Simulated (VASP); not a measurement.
Wanted: the native input for a VASP 6.6.1 run.

* Task: single point
* Functional: r2SCAN
* Potentials or basis: VASP PAW PBE potentials, release 64 (Sb, Mn_pv)
* Cutoff: 520 eV
* k mesh: 8 × 8 × 5
* Occupations: fermi-dirac, width 0.05 eV
* Spin: collinear spin, ferromagnetic start
* Starting moments: [0.0, 0.0, 4.5, 4.5] μB
* Dipole correction: no
* Further INCAR settings: ALGO = Normal; EDIFF = 1e-06; NBANDS = 30

Crystal: MnSb.

```
Sb Mn
1.0
     4.14000    0.00000    0.00000
    -2.07000    3.58535    0.00000
     0.00000    0.00000    5.79000
Sb Mn
2 2
Direct
  0.33333 0.66667 0.25000
  0.66667 0.33333 0.75000
  0.00000 0.00000 0.00000
  0.00000 0.00000 0.50000
```

These files were run (other wordings do the same):

POSCAR

```
MnSb
1.0
    4.1400020900      0.0000000000      0.0000000000
   -2.0700010500      3.5853469800      0.0000000000
    0.0000000000      0.0000000000      5.7900000000
Sb Mn
2 2
Direct
    0.3333333300      0.6666666700      0.2500000000
    0.6666666700      0.3333333300      0.7500000000
    0.0000000000      0.0000000000      0.0000000000
    0.0000000000      0.0000000000      0.5000000000
```

INCAR.step1

```
ALGO = Normal ; EDIFF = 1E-4
ENCUT = 520 ; GGA = PE
ISMEAR = -1 ; ISPIN = 2
LASPH = T ; LCHARG = F
LMAXMIX = 4 ; LREAL = F
LWAVE = T ; MAGMOM = 0 0 4.5 4.5
NBANDS = 30 ; NELM = 150
PREC = Accurate ; SIGMA = 0.05
```

INCAR.step2

```
ALGO = Normal ; EDIFF = 1E-6
ENCUT = 520 ; ISIF = 2
ISMEAR = -1 ; ISPIN = 2
ISTART = 1 ; LASPH = T
LCHARG = F ; LMAXMIX = 4
LMIXTAU = T ; LORBIT = 11
LREAL = F ; LWAVE = F
MAGMOM = 0 0 4.5 4.5 ; METAGGA = R2SCAN
NBANDS = 30 ; NELM = 150
PREC = Accurate ; SIGMA = 0.05
```

KPOINTS

```
k-points
0
Gamma
  8 8 5
```

Potentials or basis: VASP PAW PBE potentials, release 64 (Sb, Mn_pv).

Run with:

```sh
$ cat potpaw_PBE.64/Sb/POTCAR potpaw_PBE.64/Mn_pv/POTCAR > POTCAR
$ cp INCAR.step1 INCAR
$ mpirun -np 1 vasp_std > vasp.out
$ cp INCAR.step2 INCAR
$ mpirun -np 1 vasp_std > vasp.out
```

It gave:

```
Pressure                                              : 0.2 GPa
Net moment                                            : 7.36 μB per cell
Site moments                                          : Sb -0.18; Mn +3.82 μB
Valence electrons inside the program's atomic spheres : Sb 2.48; Mn 11.49
```

Caveat: the PAW data sets were made with another functional, which shifts forces and pressure a little; the run started ferromagnetic, and an antiferromagnetic order may lie lower in energy.

It took 14 min on 1 thread of Intel Xeon 8259CL (shared host), peak memory 0.34 GiB.
